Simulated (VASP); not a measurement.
# HfO2 (P1) in VASP: single point with r2SCAN

Aim: the single point of HfO2 with r2SCAN.

Everything below comes from runs of VASP 6.6.1. Logs are shortened: lines on timing, memory, paths and dates and some standing lists are left out, and cuts for length are marked.

### 1 The cell of the first run

The typed cell holds 6 atoms: a = 4.964 Å, b = 4.679 Å, c = 3.642 Å, α = 85.71°, β = 89.10°, γ = 92.37°.

### 2 Single point, r2SCAN (atoms moved at random and the cell strained at random)

POSCAR

```
HfO2
1.0
    4.9631021483     -0.1003597922      0.0428116023
   -0.1003597922      4.6737138649      0.1892763617
    0.0285089912      0.1260424241      3.6401733971
Hf O
2 4
Direct
   -0.0078244057     -0.0453773290      0.0055359267
    0.5144724190      0.5326972785      0.4524810137
    0.2025335424      0.7807512812      0.5194215077
    0.2833746697      0.3025576702      0.0244741033
    0.6933138528      0.7226317161     -0.0113179149
    0.8141299218      0.2067393830      0.5094053636
```

INCAR.step1

```
SYSTEM = HfO2
PREC = Accurate
ENCUT = 520
ISMEAR = 0
SIGMA = 0.05
LREAL = .False.
LASPH = .True.
NELM = 80
NBANDS = 31
GGA = PE
ALGO = Normal
EDIFF = 1E-4
LWAVE = .True.
LCHARG = .False.
```

INCAR.step2

```
SYSTEM = HfO2
PREC = Accurate
ENCUT = 520
EDIFF = 1E-7
ISMEAR = 0
SIGMA = 0.05
LREAL = .False.
LASPH = .True.
NELM = 80
ALGO = Normal
ISIF = 2
LWAVE = .False.
LCHARG = .False.
METAGGA = R2SCAN
LMIXTAU = .True.
NBANDS = 31
ISTART = 1
```

KPOINTS

```
Automatic mesh
0
Gamma
  6 6 8
  0 0 0
```

Potentials or basis: VASP PAW PBE potentials, release 64 (Hf_pv, O).

Run with:

```sh
$ cat potpaw_PBE.64/Hf_pv/POTCAR potpaw_PBE.64/O/POTCAR > POTCAR
$ cp INCAR.step1 INCAR
$ mpirun -np 1 vasp_std > vasp.out
$ cp INCAR.step2 INCAR
$ mpirun -np 1 vasp_std > vasp.out
```

OUTCAR:

```text
SYSTEM = HfO2
   PREC = Accurate
   ENCUT = 520
   EDIFF = 1E-7
   ISMEAR = 0
   LREAL = .False.
   LASPH = .True.
   NELM = 80
   ISIF = 2
   METAGGA = R2SCAN
   ISTART = 1

 ion  position               nearest neighbor table
   1  0.992  0.955  0.006-   5 1.81   4 2.14   3 2.26   3 2.27   6 2.29   6 2.43   2 3.34   2 3.65
                             2 3.73
   2  0.514  0.533  0.452-   3 2.00   5 2.02   6 2.18   4 2.26   5 2.38   4 2.51   1 3.34   1 3.65
                             1 3.73
   3  0.203  0.781  0.519-   2 2.00   1 2.26   1 2.27
   4  0.283  0.303  0.024-   1 2.14   2 2.26   2 2.51
   5  0.693  0.723  0.989-   1 1.81   2 2.02   2 2.38
   6  0.814  0.207  0.509-   2 2.18   1 2.29   1 2.43

  LATTYP: Found a triclinic cell.
 ALAT       =     5.7102200523
 B/A-ratio  =     0.6378854779
 C/A-ratio  =     0.8693712853
 COS(alpha) =     0.0157438535
 COS(beta)  =     0.0438748236
 COS(gamma) =     0.5765745314

  Lattice vectors:

 A1 = (  -0.1288687834,   4.5476714408,  -3.4508970354)
 A2 = (  -0.0285089912,  -0.1260424241,  -3.6401733971)
 A3 = (  -4.9631021483,   0.1003597922,  -0.0428116023)

Analysis of symmetry for initial positions (statically):
=====================================================================
 Subroutine PRICEL returns:
 Original cell was already a primitive cell.

 Routine SETGRP: Setting up the symmetry group for a
 triclinic supercell.

 Subroutine GETGRP returns: Found  1 space group operations
 (whereof  1 operations were pure point group operations)
 out of a pool of  2 trial point group operations.

The static configuration has the point symmetry C_1 .

Analysis of symmetry for dynamics (positions and initial velocities):
=====================================================================
 Subroutine PRICEL returns:
 Original cell was already a primitive cell.

 Routine SETGRP: Setting up the symmetry group for a
 triclinic supercell.

 Subroutine GETGRP returns: Found  1 space group operations
 (whereof  1 operations were pure point group operations)
 out of a pool of  2 trial point group operations.

The dynamic configuration has the point symmetry C_1 .

 Subroutine INISYM returns: Found  1 space group operations
 (whereof  1 operations are pure point group operations),
 and found     1 'primitive' translations

----------------------------------------------------------------------------------------

                                     Primitive cell

  volume of cell :      84.2760

  direct lattice vectors                    reciprocal lattice vectors
     4.963102148 -0.100359792  0.042811602     0.201590771  0.004398915 -0.001731126
    -0.100359792  4.673713865  0.189276362     0.004398915  0.214359048 -0.007456717
     0.028508991  0.126042424  3.640173397    -0.002599611 -0.011197660  0.275120271

  length of vectors
     4.964301346  4.678621476  3.642466447     0.201646190  0.214533807  0.275360326

  position of ions in fractional coordinates (direct lattice)
     0.992175594  0.954622671  0.005535927
     0.514472419  0.532697279  0.452481014
     0.202533542  0.780751281  0.519421508
     0.283374670  0.302557670  0.024474103
     0.693313853  0.722631716  0.988682085
     0.814129922  0.206739383  0.509405364

  ion indices of the primitive-cell ions
   primitive index   ion index
                 1           1
                 2           2
                 3           3
                 4           4
                 5           5
                 6           6

----------------------------------------------------------------------------------------

 KPOINTS: Automatic mesh

Automatic generation of k-mesh.
 Grid dimensions read from file:
 generate k-points for:    6    6    8

 Generating k-lattice:

  Cartesian coordinates                     Fractional coordinates (reciprocal lattice)
     0.033598462  0.000733152 -0.000288521     0.166666667 -0.000000000  0.000000000
     0.000733152  0.035726508 -0.001242786     0.000000000  0.166666667  0.000000000
    -0.000324951 -0.001399708  0.034390034     0.000000000 -0.000000000  0.125000000

  Length of vectors
     0.033607698  0.035755635  0.034420041

  Shift w.r.t. Gamma in fractional coordinates (k-lattice)
     0.000000000  0.000000000  0.000000000

 Subroutine IBZKPT returns following result:
 ===========================================

 Found    148 irreducible k-points:

 Following reciprocal coordinates:
            Coordinates               Weight
  0.000000  0.000000  0.000000      1.000000
  0.166667  0.000000  0.000000      2.000000
  0.333333  0.000000  0.000000      2.000000
  0.500000  0.000000 -0.000000      1.000000
  0.000000  0.166667  0.000000      2.000000
  0.166667  0.166667 -0.000000      2.000000
[... 16 lines left out ...]
  0.333333  0.000000  0.125000      2.000000
  0.500000  0.000000  0.125000      2.000000
 [... further k-points ...]
   k-points           NKPTS =    148   k-points in BZ     NKDIM =    148   number of bands    NBANDS=     31
   number of dos      NEDOS =    301   number of ions     NIONS =      6
   total plane-waves  NPLWV =  40320
   dimension x,y,z NGX =    40 NGY =   36 NGZ =   28
   dimension x,y,z NGXF=    80 NGYF=   72 NGZF=   56
   ions per type =               2   4
   NGX,Y,Z   is equivalent  to a cutoff of  13.40, 12.79, 12.78 a.u.
   NGXF,Y,Z  is equivalent  to a cutoff of  26.79, 25.58, 25.56 a.u.
 SYSTEM =  HfO2
   PREC   = accura    normal or accurate (medium, high low for compatibility)
   ISTART =      1    job   : 0-new  1-cont  2-samecut
   ICHARG =      0    charge: 1-file 2-atom 10-const
   ISPIN  =      1    spin polarized calculation?
   LNONCOLLINEAR =      F non collinear calculations
   LSORBIT =      F    spin-orbit coupling
   LASPH  =      T    aspherical Exc in radial PAW
   ENCUT  =  520.0 eV  38.22 Ry    6.18 a.u.   9.23  8.70  6.77*2*pi/ulx,y,z
   NELM   =     80;   NELMIN=  2; NELMDL=  0     # of ELM steps
   EDIFF  = 0.1E-06   stopping-criterion for ELM
   LREAL  =      F    real-space projection
   EDIFFG = 0.1E-05   stopping-criterion for IOM
   NSW    =      0    number of steps for IOM
   IBRION =     -1    ionic relax: 0-MD 1-quasi-New 2-CG
   NFREE  =      0    steps in history (QN), initial steepest desc. (CG)
   ISIF   =      2    stress and relaxation
   ISYM   =      2    0-nonsym 1-usesym 2-fastsym
   POTIM  = 0.5000    time-step for ionic-motion
   TEBEG  =    0.0;   TEEND  =   0.0 temperature during run
   PSTRESS=    0.0 pullay stress
   NELECT =      44.0000    total number of electrons
   NUPDOWN=      -1.0000    fix difference up-down
   EMIN   =  10.00;   EMAX   =-10.00  energy-range for DOS
   EFERMI =   0.00;   METHOD = LEGACY
   ISMEAR =     0;   SIGMA  =   0.05  broadening in eV -4-tet -1-fermi 0-gaus
   EFERMI_NEDOS =   21; number of points for ismear=-14 and -15
   IALGO  =     38    algorithm
   IMIX   =      4    mixing-type and parameters
     AMIX     =   0.40;   BMIX     =  1.00
     AMIX_MAG =   1.60;   BMIX_MAG =  1.00
  volume/ion in A,a.u.               =      14.05        94.79
  Fermi-wavevector in a.u.,A,eV,Ry     =   1.318229  2.491092 23.643237  1.737729
  Thomas-Fermi vector in A             =   2.448214
   LORBIT       =      0    0 simple, 1 ext, 2 COOP (PROOUT), +10 PAW based schemes
   METAGGA = R2SCAN    functional components
   LHFCALC =     F    Hartree Fock is set to
   AEXX    =    0.0000 exact exchange contribution
   IVDW    =     0    specifies the selected vdW correction
   LEPSILON=     F    determine dielectric tensor
   LRPA    =     F    only Hartree local field effects (RPA)
 non-spin polarized calculation
 Gauss-broadening in eV      SIGMA  =   0.05
  energy-cutoff  :      520.00
  volume of cell :       84.28
 maximum number of plane-waves:      2291
 NGX is ok and might be reduce to    40
   NGX = 19   NGY = 17   NGZ = 13

 number of electron      44.0000001 magnetization

 Free energy of the ion-electron system (eV)
  ---------------------------------------------------
  ext. energy  EPLUGINS =         0.00000000
  ---------------------------------------------------
  free energy    TOTEN  =      -134.05907760 eV

  energy without entropy =     -134.05907760  energy(sigma->0) =     -134.05907760

 E-fermi :   2.1079     XC(G=0): -11.0152

 val. band max:        1.7714658629   @ k =   0.0000   0.0000   0.0000
 cond. band min:       4.6517723292   @ k =   0.0000   0.0000   0.0000
 fundamental gap:      2.8803064663
 Fermi energy:         2.1078869068

 k-point     1 :       0.0000    0.0000    0.0000
  band No.  band energies     occupation
      1     -30.1404      2.00000
      2     -29.7921      2.00000
      3     -29.7678      2.00000
      4     -29.7103      2.00000
      5     -29.5622      2.00000
      6     -29.4081      2.00000
[... 23 lines left out ...]
     30       8.9000      0.00000
     31       9.8248      0.00000

 k-point     2 :       0.1667    0.0000    0.0000
  band No.  band energies     occupation
      1     -30.1335      2.00000
      2     -29.7946      2.00000
      3     -29.7670      2.00000
      4     -29.7151      2.00000
      5     -29.5649      2.00000
      6     -29.4086      2.00000
[... 23 lines left out ...]
     30       8.8199      0.00000
     31       9.9282      0.00000

 k-point     3 :       0.3333    0.0000    0.0000
  band No.  band energies     occupation
      1     -30.1186      2.00000
      2     -29.8041      2.00000
      3     -29.7624      2.00000
      4     -29.7243      2.00000
      5     -29.5705      2.00000
      6     -29.4096      2.00000
[... 703 lines left out ...]
     30       8.9510      0.00000
     31       9.6305      0.00000

 k-point    24 :       0.5000    0.0000    0.1250
  band No.  band energies     occupation
      1     -30.1121      2.00000
      2     -29.8274      2.00000
      3     -29.7594      2.00000
      4     -29.7284      2.00000
      5     -29.5706      2.00000
      6     -29.4290      2.00000
[... 23 lines left out ...]
     30       9.0727      0.00000
     31       9.5892      0.00000

 [... further k-points ...]

------------------------ aborting loop because EDIFF is reached ----------------------------------------

  FORCE on cell =-STRESS in cart. coord.  units (eV):
  Direction    XX          YY          ZZ          XY          YZ          ZX
  --------------------------------------------------------------------------------------
  -------------------------------------------------------------------------------------
  Total       -2.2895767     -5.4997505    -18.8218627      7.4755358     -4.3890794     -2.4661328
  in kB      -43.5272924   -104.5561159   -357.8236635    142.1179001    -83.4410760    -46.8838115
  external PRESSURE =    -168.6356906 kB  Pullay stress =       0.0000000 kB

 VOLUME and BASIS-vectors are now :
 -----------------------------------------------------------------------------
  energy-cutoff  :      520.00
  volume of cell :       84.28
      direct lattice vectors                 reciprocal lattice vectors
     4.963102148 -0.100359792  0.042811602     0.201590771  0.004398915 -0.001731126
    -0.100359792  4.673713865  0.189276362     0.004398915  0.214359048 -0.007456717
     0.028508991  0.126042424  3.640173397    -0.002599611 -0.011197660  0.275120271

 POSITION                                       TOTAL-FORCE (eV/Angst)
 -----------------------------------------------------------------------------------
      4.82862      4.36276      0.24332         5.871793      5.770571     -0.483219
      2.51282      2.49507      1.76996        -1.589370     -3.800666      0.341489
      0.94165      3.69415      2.04723        -1.160412      0.825236     -0.202199
      1.37675      1.38871      0.15849         1.485420      1.025282      0.469501
      3.39665      3.43241      3.76543        -4.047369     -3.178285     -0.221783
      4.03438      0.94874      1.92831        -0.560062     -0.642137      0.096211
 -----------------------------------------------------------------------------------
    total drift:                               -0.001060      0.000403     -0.001389

  FREE ENERGIE OF THE ION-ELECTRON SYSTEM (eV)
  ---------------------------------------------------
  free  energy   TOTEN  =      -134.0590775994 eV

  energy  without entropy=     -134.0590775994  energy(sigma->0) =     -134.05907760
```

Run time: 19 min. Hardware: 1 thread of Intel Xeon Platinum 8488C (Sapphire Rapids), shared host; peak memory 0.42 GiB.

What came out:

```
Free energy            : -134.0591 eV
Pressure               : -16.9 GPa
Largest force          : 8.247 eV/Å
Band gap on the k mesh : 2.88 eV
```

Forces on the atoms (eV/Å):
```
Hf   5.872  5.771 -0.483
Hf  -1.589 -3.801  0.341
O   -1.160  0.825 -0.202
O    1.485  1.025  0.470
O   -4.047 -3.178 -0.222
O   -0.560 -0.642  0.096
```

Levels at points of the mesh, in eV from the valence-band top:
```
           k point  band 18  band 19  band 20  band 21  band 22  band 23  band 24  band 25  band 26  band 27
(0.00, 0.00, 0.00)    -1.70    -1.27    -1.00    -0.33     0.00     2.88     3.34     4.66     4.85     5.17
(0.50, 0.00, 0.00)    -2.31    -1.87    -1.30    -0.90    -0.36     3.36     3.58     5.08     5.26     5.66
(0.00, 0.50, 0.00)    -2.19    -1.96    -1.50    -1.30    -0.18     3.69     3.79     5.20     5.44     5.62
(0.50, 0.50, 0.00)    -1.59    -1.46    -1.29    -0.92    -0.69     3.24     3.69     4.79     5.02     5.47
(0.00, 0.00, 0.50)    -2.23    -1.86    -1.69    -0.92    -0.76     4.01     4.55     5.11     5.38     5.82
(0.50, 0.00, 0.50)    -2.11    -1.92    -1.68    -0.69    -0.55     3.58     4.03     4.57     4.88     6.20
(0.00, 0.50, 0.50)    -2.03    -1.97    -1.06    -0.89    -0.44     3.82     4.41     4.87     5.06     5.74
(0.50, 0.50, 0.50)    -1.81    -1.61    -1.10    -0.35    -0.17     4.08     4.39     4.67     5.04     5.79
```

Caveat: the cell differs from its parent crystal (atoms moved at random and the cell strained at random); the stress differs along the axes, from -36 to -4 GPa; the PAW data sets were made with another functional, which shifts forces and pressure a little; spin-orbit coupling is left out, which moves the levels of the heavy elements. A k mesh can miss the band edges.
